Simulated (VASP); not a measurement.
Set up this calculation in VASP 6.6.1, as the native input.

```yaml
Task: single point
Functional: PBE
Potentials_or_basis: VASP PAW PBE potentials, release 64 (Ni_sv_GW)
Cutoff: 690 eV
k_mesh: 9 × 9 × 12
Occupations: fermi-dirac, width 0.08 eV
Spin: collinear spin, ferromagnetic start
Starting_moments: "[1.0, 1.0, 1.0] μB"
Dipole_correction: no
Further_INCAR_settings: ALGO = Normal; EDIFF = 1e-06; NBANDS = 38
```

The structure of Ni lies in POSCAR:

```
Ni
1.0
    3.8319494491      0.0000000000      0.0000000000
   -1.9159747246      3.3185655690      0.0000000000
    0.0000000000      0.0000000000      2.3103792246
Ni
3
Direct
    0.0000000000      0.0000000000      0.0000000000
    0.3333333333      0.6666666667      0.5000000000
    0.6666666667      0.3333333333      0.5000000000
```

This isn't the form of Ni at room conditions, which is fcc.

One way to write it, as run:

INCAR

```
ALGO     = Normal         # electronic algorithm
EDIFF    = 1E-6           # SCF threshold, eV
ENCUT    = 690            # plane-wave cutoff, eV
GGA      = PE             # functional
GGA_COMPAT= False        
ISIF     = 2              # what is computed and relaxed
ISMEAR   = -1             # smearing method
ISPIN    = 2              # spin polarisation
LASPH    = True           # aspherical terms in the spheres
LCHARG   = True           # write CHGCAR
LELF     = True           # ELF
LMAXMIX  = 4              # l up to which the mixer works
LORBIT   = 11             # projections on sites
LREAL    = False          # projectors in reciprocal space
LVHAR    = True         
LWAVE    = False          # write WAVECAR
MAGMOM   = 1 1 1          # initial moments
NBANDS   = 38             # bands
NELM     = 200            # most SCF steps
PREC     = Accurate       # precision mode
SIGMA    = 0.08           # smearing width, eV
```

KPOINTS

```
k-points
0
Gamma
  9 9 12
```

Potentials or basis: VASP PAW PBE potentials, release 64 (Ni_sv_GW).

Launch:

```console
$ cat potpaw_PBE.64/Ni_sv_GW/POTCAR > POTCAR
$ mpirun -np 1 vasp_std > vasp.out
```

Results of the run:

The pressure is 31.3 GPa and the net moment is 1.60 μB per cell. The site moments are Ni +0.54, +0.57 (each value once) μB. The valence electrons inside the program's atomic spheres are Ni 16.43, 16.49 (each value once).

Caveat: the cell stands under pressure.

Run time: 5.4 min on 1 thread of Intel(R) Xeon(R) Platinum 8488C (Sapphire Rapids), with other jobs on the host, peak memory 0.35 GiB.
